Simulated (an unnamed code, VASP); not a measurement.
TiNi in VASP and in the unnamed code

```
CELL_PARAMETERS angstrom
2.78946 0.00000 0.00000
0.00000 2.78946 0.00000
0.00000 0.00000 3.65165
ATOMIC_POSITIONS crystal
Ni 0.00000 0.00000 0.00000
Ti 0.50000 0.50000 0.50000
```

Change from the starting cell: volume scaled by 1.06.

Alike in both runs: task single point; functional PBEsol; k mesh 10 × 10 × 8; occupations fermi-dirac, width 0.05 eV; collinear spin.

|  | VASP | unnamed code |
| --- | --- | --- |
| version | VASP 6.6.1 | unnamed code |
| potentials or method | VASP PAW PBE potentials, release 64 (Ni, Ti_sv), cutoff 520 eV | all-electron LAPW, scalar-relativistic |

VASP gave:

- gap on the k mesh at the Fermi level (eV): none
- pressure (GPa): -13.7
- traceless stress, the component that is largest in VASP (GPa): -2.44
- net moment per atom (μB): 0.00

**Question.** Estimate the unnamed code's values.

**Answer.** gap on the k mesh at the Fermi level (eV): none; pressure (GPa): -13.7; traceless stress, the component that is largest in VASP (GPa): -2.36; net moment per atom (μB): 0.00.

VASP's potentials were made for PBE, not for PBEsol. A gap of «none» marks a metal or a gap that the smearing closes. The unnamed code ran all-electron here, and VASP with PAW potentials.

Cost of the runs:

- unnamed code: 42 s of wall time on 2 threads of an Arm Neoverse V1, started by `dft run input.yaml --threads 2 --pin off --max-ram 6144MiB --backend cpu --events-out ev --progress --plain --runs-dir out`.

Each time is that of a single run on a host shared with other jobs, which can slow it. A time includes anything else that the run computed. The unnamed code was a development build.
